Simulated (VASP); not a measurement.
ScAlN2, 8 atoms in the cell. Symmetry: Pmc2_1, No. 26, orthorhombic system. Conventional cell: a = 3.337 Å, b = 5.915 Å, c = 5.013 Å, α = 90.00°, β = 90.00°, γ = 90.00°. Sc (site symmetry m) has 4 N at 2.06 to 2.16 Å within 2.7 Å. Within 2.5 Å of Al (site symmetry m) lie 4 N at 1.89 to 1.96 Å. Within 2.5 Å of N (site symmetry m) lie 2 Al at 1.89 to 1.90 Å and 2 Sc at 2.06 Å. Within 2.6 Å of N (site symmetry m) lie 2 Al at 1.96 Å and 2 Sc at 2.14 to 2.16 Å. 

| Quantity | Value |
| --- | --- |
| Program | VASP 6.6.1 |
| Task | single point |
| Functional | PBE |
| Potentials or basis | VASP PAW PBE potentials, release 64 (Sc_sv, Al, N) |
| Cutoff | 600 eV |
| k mesh | 4 × 2 × 3 |
| Occupations | gaussian, width 0.15 eV |
| Spin | no spin polarisation |
| Dipole correction | no |
| Further INCAR settings | ALGO = Normal; EDIFF = 1e-06; NBANDS = 34 |

Potentials or basis: VASP PAW PBE potentials, release 64 (Sc_sv, Al, N).

The run is started by

```console
$ cat potpaw_PBE.64/Sc_sv/POTCAR potpaw_PBE.64/Al/POTCAR potpaw_PBE.64/N/POTCAR > POTCAR
$ mpirun -np 1 vasp_std > vasp.out
```

Hardware: 1 thread of Intel Xeon 8481C, with other jobs on the host.

Task: Estimate the wall time of this run.

Result: Run time: 57 s on 1 thread of Intel Xeon 8481C, with other jobs on the host, peak memory 0.24 GiB. Counts: scf iterations 15, k points 12.
